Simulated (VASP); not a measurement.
Input of a VASP 6.6.1 run:

INCAR

```
SYSTEM = SiC
  ALGO = Normal
  EDIFF = 1E-6
  ENCUT = 600
  GGA = PE
  GGA_COMPAT = .False.
  ISIF = 2
  ISMEAR = 0
  LASPH = .True.
  LCHARG = .False.
  LREAL = .False.
  LWAVE = .False.
  NBANDS = 26
  NELM = 120
  PREC = Accurate
  SIGMA = 0.05
```

KPOINTS

```
k-points
0
Gamma
  10 6 6
  0 0 0
```

Contents of POSCAR:

```
SiC
1.0
   -3.0920366051      0.0000000000      0.0000000000
    0.0000000000      0.0000000000     -5.0738984830
    0.0000000000     -5.3555644989      0.0000000000
Si C
4 4
Direct
    0.4595986486      0.9954360994      0.1666666667
    0.0334838128      0.9954360994      0.6666666667
   -0.0334838128      0.4954360994      0.3333333333
    0.5404013514      0.4954360994      0.8333333333
    0.4699675678      0.6195639006      0.1666666667
    0.0363442801      0.6195639006      0.6666666667
   -0.0363442801      0.1195639006      0.3333333333
    0.5300324322      0.1195639006      0.8333333333
```

Potentials or basis: VASP PAW PBE potentials, release 64 (Si, C).

Run with:

```sh
$ cat potpaw_PBE.64/Si/POTCAR potpaw_PBE.64/C/POTCAR > POTCAR
$ mpirun -np 1 vasp_std > vasp.out
```

(1) Estimate the pressure.

(2) Estimate the largest force.

(3) Predict the band gap on the k mesh.

Answers

(1) -0.6 GPa.

(2) 0.852 eV/Å.

(3) 2.26 eV (least direct gap 2.78 eV).

Caveat: the cell differs from its parent crystal (atoms displaced along several vibrational modes).

Time and hardware: the PBE single point behind this (8 atoms in its input) took 8.6 min (wall time) on one MPI rank of virtual AMD Turin. The host was shared with other jobs.
